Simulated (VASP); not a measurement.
InSe2, 6 atoms in the cell. The structure is tetragonal, space group P4mm (No. 99). Conventional cell: a = 3.833 Å, b = 3.833 Å, c = 9.341 Å, α = 90.00°, β = 90.00°, γ = 90.00°. In (site symmetry 4mm) has 9 Se at 2.95 to 3.66 Å and 4 In at 3.83 Å within 3.9 Å. Within 3.5 Å of In (site symmetry 4mm) lie 5 Se at 2.66 to 2.72 Å. Within 4.0 Å of Se (site symmetry 4mm) lie 5 In at 2.72 to 3.66 Å and 12 Se at 3.68 to 3.93 Å. Within 3.5 Å of Se (site symmetry 4mm) lie 5 In at 2.66 to 2.95 Å. Se (site symmetry 2mm) has 4 Se at 2.71 Å and 2 In at 2.96 Å within 3.6 Å.  This cell differs from its parent crystal: all In atoms moved -0.500 Å, as atom 1 towards its neighbour atom 3 (Se) at 3.158 Å.

```yaml
Program: VASP 6.6.1
Task: single point
Functional: PBEsol
Potentials_or_basis: VASP PAW PBE potentials, release 64 (In_d, Se)
Cutoff: 520 eV
k_mesh: 12 × 12 × 6
Occupations: gaussian, width 0.15 eV
Spin: no spin polarisation
Dipole_correction: no
Further_INCAR_settings: ALGO = Normal; EDIFF = 1e-06; NBANDS = 34
```

Potentials or basis: VASP PAW PBE potentials, release 64 (In_d, Se).

Command:

```console
$ cat potpaw_PBE.64/In_d/POTCAR potpaw_PBE.64/Se/POTCAR > POTCAR
$ mpirun -np 1 vasp_std > vasp.out
```

Hardware: 1 thread of Intel Xeon 8259CL, on a shared host.

How long does it take, and how much memory?

Wall time 16 min on 1 thread of Intel Xeon 8259CL (shared host), peak memory 0.53 GiB. Counts: scf iterations 13, k points 112.
